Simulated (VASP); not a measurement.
A run of VASP 6.6.1 is set up as follows.

The input INCAR:

```
SYSTEM = P
PREC = Accurate
ENCUT = 500
EDIFF = 1E-7
ISMEAR = 0
SIGMA = 0.1
LREAL = .FALSE.
LASPH = .TRUE.
NELM = 120
ALGO = Normal
ISIF = 3
LWAVE = .FALSE.
LCHARG = .FALSE.
GGA = PS
IBRION = 2
NSW = 70
EDIFFG = -0.005
GGA_COMPAT = .FALSE.
NELMIN = 4
```

Contents of KPOINTS:

```
Automatic mesh
0
G
  18 18 18
  0 0 0
```

The input POSCAR:

```
P
1.0
    2.4072602641      0.0000000000      0.0000000000
    0.0000000000      2.4072602641      0.0000000000
    0.0000000000      0.0000000000      2.4073686090
P
1
Direct
    0.0000000000      0.0000000000      0.0000000000
```

Potentials or basis: VASP PAW PBE potentials, release 64 (P).

The run is started by

```sh
$ cat potpaw_PBE.64/P/POTCAR > POTCAR
$ mpirun -np 1 vasp_std > vasp.out
```

Question: Estimate the relaxed volume.

Answer: 14.21 Å³/atom.

Question: What does it give for the relaxed cell?

Answer: a = 2.422 Å, b = 2.422 Å, c = 2.422 Å, α = 90.00°, β = 90.00°, γ = 90.00°.

Question: Predict the band gap on the k mesh.

Answer: Zero (an odd number of electrons rules out a gap without spin polarisation).

Question: What does it give for the space group after relaxing (to 0.1 Å)?

Answer: Pm-3m (No. 221).

The path:
```csv
step,energy change (eV),largest force (eV/Å),pressure (GPa),volume (Å³)
1,0.0000,0.0000,2.20,13.95
2,-0.0013,0.0000,-0.99,14.34
3,-0.0017,0.0000,0.02,14.21
```

Caveat: the PAW data sets were made with another functional, which shifts forces and pressure a little; an odd number of electrons without spin polarisation forces a metal; a magnetic or distorted state may lie lower. Zero-point motion and thermal expansion aren't in these numbers.

The PBEsol cell relaxation behind this took 52 s of wall time on one MPI rank of Intel Xeon (Emerald Rapids). The host was shared with other jobs, which can slow a run.
